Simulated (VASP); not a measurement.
NbMo2S6, 9 atoms in the cell. The cell holds a slab with vacuum, 9 atoms: a = 3.240 Å, b = 3.240 Å, c = 27.920 Å, α = 90.00°, β = 90.00°, γ = 120.00°. 

| Property | Result |
| --- | --- |
| Program | VASP 6.6.1 |
| Task | single point |
| Functional | PBE |
| Potentials or basis | VASP PAW PBE potentials, release 64 (Nb_sv, Mo_sv, S) |
| Cutoff | 500 eV |
| k mesh | 12 × 12 × 2 |
| Occupations | gaussian, width 0.1 eV |
| Spin | no spin polarisation |
| Dipole correction | no |
| Further INCAR settings | ALGO = Normal; EDIFF = 1e-06; NBANDS = 48 |

Potentials or basis: VASP PAW PBE potentials, release 64 (Nb_sv, Mo_sv, S).

Command:

```console
$ cat potpaw_PBE.64/Nb_sv/POTCAR potpaw_PBE.64/Mo_sv/POTCAR potpaw_PBE.64/S/POTCAR > POTCAR
$ mpirun -np 1 vasp_std > vasp.out
```

Hardware: 1 thread of Oxide Virtual Turin-like Processor, on a shared host.

Question: How long does it take, and how much memory?

Answer: Wall time 20 min on 1 thread of Oxide Virtual Turin-like Processor, on a shared host, peak memory 0.54 GiB. Counts: scf iterations 29, k points 38.
